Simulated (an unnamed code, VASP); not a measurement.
Two plane-wave programs on YLuN2

POSCAR

```
YLuN2
1.0
    3.4090366880      0.0000000000      0.0000000000
    0.0000000000      3.4090366880      0.0000000000
    0.0000000000      0.0000000000      4.8188382189
Y N Lu
1 2 1
Direct
    0.0000000000      0.0000000000      0.0000000000
    0.0000000000      0.0000000000      0.5000000000
    0.5000000000      0.5000000000      0.0000000000
    0.5000000000      0.5000000000      0.5000000000
```

Contents of INCAR.step1:

```
PREC = Accurate ; ENCUT = 520
ISMEAR = -1 ; SIGMA = 0.02
LREAL = False ; LASPH = True
NELM = 60 ; NBANDS = 31
GGA = PE ; ALGO = Normal
EDIFF = 1E-4 ; LWAVE = True
LCHARG = False
```

The input INCAR.step2:

```
PREC = Accurate ; ENCUT = 520
EDIFF = 1E-7 ; ISMEAR = -1
SIGMA = 0.02 ; LREAL = False
LASPH = True ; NELM = 60
ALGO = Normal ; ISIF = 2
LWAVE = False ; LCHARG = False
METAGGA = R2SCAN ; LMIXTAU = True
NBANDS = 31 ; ISTART = 1
```

File KPOINTS:

```
regular mesh
0
Gamma
  6 6 4
```

Input for the unnamed code:

```yaml
crystal:
  lattice:
    - [3.409036688, 0.0, 0.0]
    - [0.0, 3.409036688, 0.0]
    - [0.0, 0.0, 4.8188382189]
  atoms:
    - { symbol: "Y", position: [0.0, 0.0, 0.0] }
    - { symbol: "N", position: [0.0, 0.0, 0.5] }
    - { symbol: Lu, position: [0.5, 0.5, 0.5] }
    - { symbol: "N", position: [0.5, 0.5, 0.0] }
kpoints:
  mp_grid: { grid: [6, 6, 4] }
hamiltonian:
  xc: r2scan
scf:
  occupations: { method: fermi_dirac, width: 0.02 }
  n_extra_bands: 5
output:
  forces: true
  stress: true
  eigenvalues: true
```

Alike in both runs: task single point; functional r2SCAN; k mesh 6 × 6 × 4; occupations fermi-dirac, width 0.02 eV; no spin polarisation.

```csv
,VASP,unnamed code
version,VASP 6.6.1,unnamed code
potentials or method,"VASP PAW PBE potentials, release 64 (Y_sv, N, Lu)","plane waves, PAW"
plane-wave cutoff (eV),520,500
valence electrons in the cell,46,46
```

VASP gave:

* pressure (GPa): 0.7

**Question.** Estimate the unnamed code's values.

**Answer.** Pressure (GPa): 0.0.

VASP's potentials were made for PBE, not for r2SCAN.

Spin-orbit coupling is off throughout.

Time and hardware:

|  | unnamed code | VASP |
| --- | --- | --- |
| wall time | 4.8 s | not given |
| run on | 2 threads | 1 core |
| processor | Arm Neoverse V1 | AMD EPYC 7R43 (Zen 3) |
| launch command | `dft run input.yaml --threads 2 --pin off --max-ram 2764MiB --backend cpu --events-out ev --progress --plain --runs-dir out` | `mpirun -np 1 vasp_std > vasp.out` |

Each run was timed once on a shared host, so it is rough. A run may also have computed things that aren't shown. The unnamed code was a development build. These times show the scale of the cost.
